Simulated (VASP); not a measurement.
Crystal: CdS.

```xyz
4
Lattice="4.1500 0.0000 0.0000 -2.0750 3.5940 0.0000 0.0000 0.0000 6.7370" Properties=species:S:1:pos:R:3 pbc="T T T"
Cd    0.0000    2.3960    0.0000
Cd    2.0750    1.1980    3.3685
S     0.0000    2.3960    2.5264
S     2.0750    1.1980    5.8949
```

Base run:

* Program: VASP 6.6.1
* Functional: PBEsol
* Potentials or basis: VASP PAW PBE potentials, release 64 (Cd, S)
* Cutoff: 520 eV
* k mesh: 9 × 9 × 4
* Occupations: gaussian, width 0.05 eV
* Spin: no spin polarisation

Its results: band gap on the k mesh 1.06 eV; pressure -0.6 GPa; largest force 0.067 eV/Å.

The run is repeated on the same cell with these changes: functional from PBEsol to r2SCAN. What comes out?

Band gap on the k mesh 1.65 eV; pressure 1.0 GPa; largest force 0.073 eV/Å.

Caveats: the PAW data sets were made with another functional, which shifts forces and pressure a little.

Wall time of the runs with 4 atoms in the input: PBEsol single point, 49 s; r2SCAN single point, 2.6 min. They ran on one MPI rank of Intel Xeon 6975P-C (Granite Rapids). This isn't a like-for-like benchmark. The hosts were shared with other jobs, which can slow a run.
